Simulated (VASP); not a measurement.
# Sn3P4 (R-3m) in VASP: notebook, part 2 of 2

VASP 6.6.1.

## Step 3: Single point, PBE

This run uses another cell than the first one, of 25.44 Å³/atom.

Input file INCAR:

```
SYSTEM = Sn3P4
PREC     = Accurate       ! precision mode
ENCUT    = 520            ! plane-wave cutoff, eV
EDIFF    = 1E-6           ! SCF threshold, eV
ISMEAR   = 0              ! smearing method
SIGMA    = 0.1            ! smearing width, eV
LREAL    = .FALSE.        ! projectors in reciprocal space
LASPH    = .TRUE.         ! aspherical terms in the spheres
NELM     = 100            ! most SCF steps
ALGO     = Normal         ! electronic algorithm
ISIF     = 2              ! what is computed and relaxed
LWAVE    = .FALSE.        ! write WAVECAR
LCHARG   = .FALSE.        ! write CHGCAR
GGA      = PE             ! functional
NBANDS   = 40             ! bands
```

Input file KPOINTS:

```
regular mesh
0
G
  6 6 6
  0 0 0
```

Input file POSCAR:

```
Sn3P4
1.0
    3.4953337569      2.0180318855      4.2076610854
   -3.4953337569      2.0180318855      4.2076610854
    0.0000000000     -4.0360637709      4.2076610854
Sn P
3 4
Direct
    0.7054529492      0.7054529492      0.7054529492
    0.2945470508      0.2945470508      0.2945470508
    0.0000000000      0.0000000000      0.0000000000
    0.0000000000      0.0000000000      0.5000000000
    0.5000000000      0.0000000000      0.0000000000
    0.0000000000      0.5000000000      0.0000000000
    0.5000000000      0.5000000000      0.5000000000
```

Potentials or basis: VASP PAW PBE potentials, release 64 (Sn_d, P).

Command:

```
$ cat potpaw_PBE.64/Sn_d/POTCAR potpaw_PBE.64/P/POTCAR > POTCAR
$ mpirun -np 1 vasp_std > vasp.out
```

OUTCAR:

```text
SYSTEM = Sn3P4
   PREC = Accurate
   ENCUT = 520
   EDIFF = 1E-6
   ISMEAR = 0
   LREAL = .FALSE.
   LASPH = .TRUE.
   NELM = 100
   ISIF = 2
   GGA = PE

 ion  position               nearest neighbor table
   1  0.705  0.705  0.705-   5 2.58   6 2.58   4 2.58   7 2.59   3 3.72
   2  0.295  0.295  0.295-   5 2.58   6 2.58   4 2.58   7 2.59   3 3.72
   3  0.000  0.000  0.000-   4 2.92   4 2.92   6 2.92   5 2.92   6 2.92   5 2.92   1 3.72   2 3.72

   4  0.000  0.000  0.500-   1 2.58   2 2.58   3 2.92   3 2.92
   5  0.500  0.000  0.000-   1 2.58   2 2.58   3 2.92   3 2.92
   6  0.000  0.500  0.000-   1 2.58   2 2.58   3 2.92   3 2.92
   7  0.500  0.500  0.500-   1 2.59   2 2.59

  LATTYP: Found a trigonal (rhomboedric) cell.
 ALAT       =     5.8304564635
 COS(alpha) =     0.2812097382

  Lattice vectors:

 A1 = (   3.4953337569,   2.0180318855,   4.2076610854)
 A2 = (  -3.4953337569,   2.0180318855,   4.2076610854)
 A3 = (   0.0000000000,  -4.0360637709,   4.2076610854)

Analysis of symmetry for initial positions (statically):
[... 188 lines left out ...]
 fundamental gap:      0.0167828196
 Fermi energy:         5.6711106462

 k-point     1 :       0.0000    0.0000    0.0000
  band No.  band energies     occupation
      1     -15.9791      2.00000
      2     -15.9791      2.00000
      3     -15.9640      2.00000
      4     -15.9640      2.00000
      5     -15.9239      2.00000
      6     -15.9166      2.00000
[... 1021 lines left out ...]
     39       9.5821      0.00000
     40      10.1779      0.00000

 [... further k-points ...]

------------------------ aborting loop because EDIFF is reached ----------------------------------------

  FORCE on cell =-STRESS in cart. coord.  units (eV):
  Direction    XX          YY          ZZ          XY          YZ          ZX
  --------------------------------------------------------------------------------------
  -------------------------------------------------------------------------------------
  Total       -0.1054092     -0.1054092     -0.1072487      0.0000000     -0.0000000     -0.0000000
  in kB       -0.9483758     -0.9483758     -0.9649255      0.0000000     -0.0000000     -0.0000000
  external PRESSURE =      -0.9538924 kB  Pullay stress =       0.0000000 kB

 VOLUME and BASIS-vectors are now :
 -----------------------------------------------------------------------------
  energy-cutoff  :      520.00
  volume of cell :      178.08
      direct lattice vectors                 reciprocal lattice vectors
     3.495333757  2.018031886  4.207661085     0.143047856  0.082588718  0.079220576
    -3.495333757  2.018031886  4.207661085    -0.143047856  0.082588718  0.079220576
     0.000000000 -4.036063771  4.207661085     0.000000000 -0.165177436  0.079220576

 POSITION                                       TOTAL-FORCE (eV/Angst)
 -----------------------------------------------------------------------------------
      0.00000      0.00000      8.90492         0.000000     -0.000000     -0.001541
      0.00000      0.00000      3.71806         0.000000      0.000000      0.001541
      0.00000      0.00000      0.00000        -0.000000      0.000000     -0.000000
      0.00000     -2.01803      2.10383         0.000000      0.000000     -0.000000
      1.74767      1.00902      2.10383         0.000000      0.000000      0.000000
     -1.74767      1.00902      2.10383        -0.000000      0.000000     -0.000000
      0.00000      0.00000      6.31149         0.000000      0.000000      0.000000
 -----------------------------------------------------------------------------------
    total drift:                                0.000000      0.000000     -0.000000

  FREE ENERGIE OF THE ION-ELECTRON SYSTEM (eV)
  ---------------------------------------------------
  free  energy   TOTEN  =       -28.7856580821 eV

  energy  without entropy=      -28.7488810431  energy(sigma->0) =      -28.76726956
```

Wall time 3.5 min (1 thread of Intel Xeon Platinum 8488C (Sapphire Rapids), shared host); peak memory 0.4 GiB.

What came out:

| Property | Result |
| --- | --- |
| Free energy | -28.7857 eV |
| Pressure | -0.1 GPa |
| Band gap on the k mesh | zero (bands 31 and 32 overlap by 1.12 eV) |

Caveat: spin-orbit coupling is left out, which moves the levels of the heavy elements.

## Step 4: Relaxation of cell and atoms, PBE

Input file INCAR:

```
SYSTEM = Sn3P4
PREC     = Accurate       ! precision mode
ENCUT    = 600            ! plane-wave cutoff, eV
EDIFF    = 1E-6           ! SCF threshold, eV
ISMEAR   = 0              ! smearing method
SIGMA    = 0.1            ! smearing width, eV
LREAL    = .False.        ! projectors in reciprocal space
LASPH    = .True.         ! aspherical terms in the spheres
NELM     = 60             ! most SCF steps
ALGO     = Normal         ! electronic algorithm
ISIF     = 3              ! what is computed and relaxed
LWAVE    = .False.        ! write WAVECAR
LCHARG   = .False.        ! write CHGCAR
GGA      = PE             ! functional
IBRION   = 2              ! ionic algorithm
NSW      = 100            ! ionic steps
EDIFFG   = -0.01          ! ionic threshold
```

Input file KPOINTS:

```
regular mesh
0
Gamma
  6 6 6
  0 0 0
```

Input file POSCAR:

```
Sn3P4
1.0
    3.5011099160      2.0213667525      4.1625531561
   -3.5011099160      2.0213667525      4.1625531561
    0.0000000000     -4.0427335050      4.1625531561
Sn P
3 4
Direct
    0.7041970642      0.7041970642      0.7041970642
    0.2958029358      0.2958029358      0.2958029358
    0.0000000000      0.0000000000      0.0000000000
    0.0000000000      0.0000000000      0.5000000000
    0.5000000000      0.0000000000      0.0000000000
    0.0000000000      0.5000000000      0.0000000000
    0.5000000000      0.5000000000      0.5000000000
```

Command:

```
$ cat potpaw_PBE.64/Sn_d/POTCAR potpaw_PBE.64/P/POTCAR > POTCAR
$ mpirun -np 1 vasp_std > vasp.out
```

Wall time 8.8 min (1 thread of Intel Xeon Platinum 8488C (Sapphire Rapids), shared host); peak memory 0.46 GiB.

Results (log left out):

- Free energy: -28.7859 eV
- Relaxed volume: 25.43 Å³/atom
- Relaxed cell: a = 5.829 Å, b = 5.829 Å, c = 5.829 Å, α = 73.69°, β = 73.69°, γ = 73.69°
- Space group after relaxing (to 0.1 Å): R-3m (No. 166)
- Energy gained by relaxing: 1.5 meV/atom
- Ionic steps: 5
- Pressure after relaxing: 0.0 GPa
- Largest force after relaxing: 0.007 eV/Å
- Band gap on the k mesh: zero (bands 31 and 32 overlap by 1.12 eV)

Forces in eV/Å, atoms in the order of the input:
```
Sn   0.000  0.000 -0.007
Sn   0.000  0.000  0.007
Sn   0.000  0.000  0.000
P    0.000  0.000  0.000
P    0.000  0.000  0.000
P    0.000  0.000  0.000
P    0.000  0.000  0.000
```

Step by step:
| step | energy change (eV) | largest force (eV/Å) | pressure (GPa) | volume (Å³) |
| --- | --- | --- | --- | --- |
| 1 | 0.0000 | 0.1919 | 0.51 | 176.75 |
| 2 | -0.0091 | 0.0964 | -0.22 | 178.82 |
| 3 | -0.0091 | 0.0983 | -0.21 | 178.80 |
| 4 | -0.0104 | 0.0122 | -0.05 | 178.17 |
| 5 | -0.0105 | 0.0068 | 0.00 | 178.03 |

Final structure:
```
Sn P
1.0
     3.49568    2.01823    4.20576
    -3.49568    2.01823    4.20576
     0.00000   -4.03647    4.20576
Sn P
3 4
Direct
  0.70550 0.70550 0.70550
  0.29450 0.29450 0.29450
  0.00000 0.00000 0.00000
  0.00000 0.00000 0.50000
  0.50000 0.00000 0.00000
  0.00000 0.50000 0.00000
  0.50000 0.50000 0.50000
```

Levels at points of the mesh, in eV from the Fermi level:
| k point | band 28 | band 29 | band 30 | band 31 | band 32 | band 33 | band 34 | band 35 |
| --- | --- | --- | --- | --- | --- | --- | --- | --- |
| (0.00, 0.00, 0.00) | -3.23 | -1.18 | -1.18 | -0.17 | -0.17 | 0.40 | 1.40 | 1.40 |
| (0.50, 0.00, 0.00) | -1.57 | -1.20 | -0.63 | -0.12 | 0.12 | 0.44 | 0.58 | 1.48 |
| (0.50, 0.50, 0.00) | -1.41 | -1.03 | -0.63 | 0.11 | 0.29 | 0.33 | 0.80 | 1.50 |
| (0.50, 0.50, 0.50) | -0.18 | -0.18 | 0.65 | 0.82 | 0.82 | 1.32 | 1.32 | 1.71 |

Caveat: spin-orbit coupling is left out, which moves the levels of the heavy elements.

## Step 5: Summary

| task | cell | k mesh | cutoff (eV) | gap on the mesh (eV) | pressure (GPa) |
| --- | --- | --- | --- | --- | --- |
| single point | a = 5.803 Å, angles 74.2°, 7 atoms, atomic positions A | 3 × 3 × 3 | 520 | none | -0.1 |
| single point | a = 5.830 Å, angles 73.7°, 7 atoms, atomic positions B | 6 × 6 × 6 | 520 | none | -0.1 |
| relaxation of cell and atoms | relaxed from a = 5.803 Å, angles 74.2°, 7 atoms, atomic positions A | 6 × 6 × 6 | 600 | none | 0.0 |

Alike in all rows: level PBE; potentials or basis VASP PAW PBE potentials, release 64 (Sn_d, P); no spin polarisation; smearing gaussian 0.1 eV.

Caveats: some runs use coarse meshes; spin-orbit coupling is left out, which moves the levels of the heavy elements.

Total energies depend on the potentials used, so only differences within one code and one set of settings carry meaning.

The gap in the log of VASP goes by the Fermi energy; the results here count the filled bands.